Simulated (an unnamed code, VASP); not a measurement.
# Two plane-wave programs on In2BiSb

```
In Sb Bi
1.0
     4.86542    0.00000    0.00000
    -2.43271    4.21358    0.00000
     0.00000    0.00000   19.00000
In Sb Bi
2 1 1
Direct
  0.33333 0.66667 0.55387
  0.66667 0.33333 0.44044
  0.33333 0.66667 0.38965
  0.66667 0.33333 0.61035
```

Alike in both runs: task single point; functional PBE; k mesh 6 × 6 × 1; occupations gaussian, width 0.1 eV; no spin polarisation.

```csv
,VASP,unnamed code
version,VASP 6.6.1,unnamed code
potentials or method,"VASP PAW PBE potentials, release 64 (In_d, Sb, Bi_d)","scalar-relativistic, plane waves, PAW"
plane-wave cutoff (eV),520,420
valence electrons in the cell,46,56
```

```csv
,VASP,unnamed code,unnamed code less VASP
gap on the k mesh at the Fermi level (eV),none,none,-
rms of the force components (eV/Å),0.056,0.054,-0.0016
```

Atom by atom the forces differ by 0.004 eV/Å (rms over components). A gap of «none» marks a metal or a gap that the smearing closes. With one functional, cell and mesh, what is left measures potentials, basis and numerics. VASP's potentials hold 46 valence electrons a cell and the unnamed code's 56, so a difference there can come from the potentials and not from the codes. The unnamed code's warnings: slab cell height set, structure snapped to symmetry.

Neither program's run includes spin-orbit coupling.

Time and hardware:

|  | VASP | unnamed code |
| --- | --- | --- |
| wall time | not given | 24 s |
| run on | 1 core | 1 thread |
| processor | Intel Xeon 8259CL | Arm Neoverse N1 |
| launch command | `mpirun -np 1 vasp_std > vasp.out` | `dft run input.yaml --threads 1 --pin off --max-ram 2560MiB --backend cpu --events-out ev --progress --plain --runs-dir out` |

Each time is that of a single run on a host shared with other jobs, which can slow it. A run may also have computed things that aren't shown. The unnamed code was a development build. These times show the scale of the cost.
